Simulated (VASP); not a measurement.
Input of a VASP 6.6.1 run:

INCAR

```
  PREC = Accurate
  ENCUT = 400
  EDIFF = 1E-6
  ISMEAR = 0
  SIGMA = 0.04
  LREAL = F
  LASPH = T
  NELM = 120
  ALGO = Normal
  ISIF = 2
  LWAVE = F
  LCHARG = F
  LDIPOL = T
  IDIPOL = 3
  DIPOL = 0.5 0.5 0.499
  GGA = PS
  IVDW = 12
  NBANDS = 35
  GGA_COMPAT = F
  NELMDL = -8
```

File KPOINTS:

```
regular mesh
0
Gamma
  12 12 1
```

File POSCAR:

```
W2SeS3
1.0
    3.1238468293      0.0000000000      0.0000000000
   -1.5619234146      2.7053307117      0.0000000000
    0.0000000000      0.0000000000     24.5400000000
S W Se
3 2 1
Direct
    0.6666666667      0.3333333333      0.3135535485
    0.6666666667      0.3333333333      0.4414901636
    0.0000000000      0.0000000000      0.5544125776
    0.3333333333      0.6666666667      0.3776360290
    0.3333333333      0.6666666667      0.6178291850
    0.0000000000      0.0000000000      0.6885585289
```

Potentials or basis: VASP PAW PBE potentials, release 64 (S, W_sv, Se).

Run with:

```console
$ cat potpaw_PBE.64/S/POTCAR potpaw_PBE.64/W_sv/POTCAR potpaw_PBE.64/Se/POTCAR > POTCAR
$ mpirun -np 1 vasp_std > vasp.out
```

**Question.** Predict the band gap on the k mesh.

**Answer.** 1.06 eV (least direct gap 2.02 eV).

**Question.** Predict the largest force.

**Answer.** 0.069 eV/Å.

Forces in eV/Å, atoms in the order of the input:
```
S    0.000  0.000 -0.021
S    0.000  0.000  0.017
S    0.000  0.000 -0.021
W    0.000  0.000 -0.002
W    0.000  0.000 -0.042
Se   0.000  0.000  0.069
```

Caveat: the PAW data sets were made with another functional, which shifts forces and pressure a little; spin-orbit coupling is left out, which moves the levels of the heavy elements.

Run time: the PBEsol+D3(BJ) single point behind this (6 atoms in its input) took 3 min of wall time on one MPI rank of Intel Xeon (Emerald Rapids). The host was shared with other jobs.
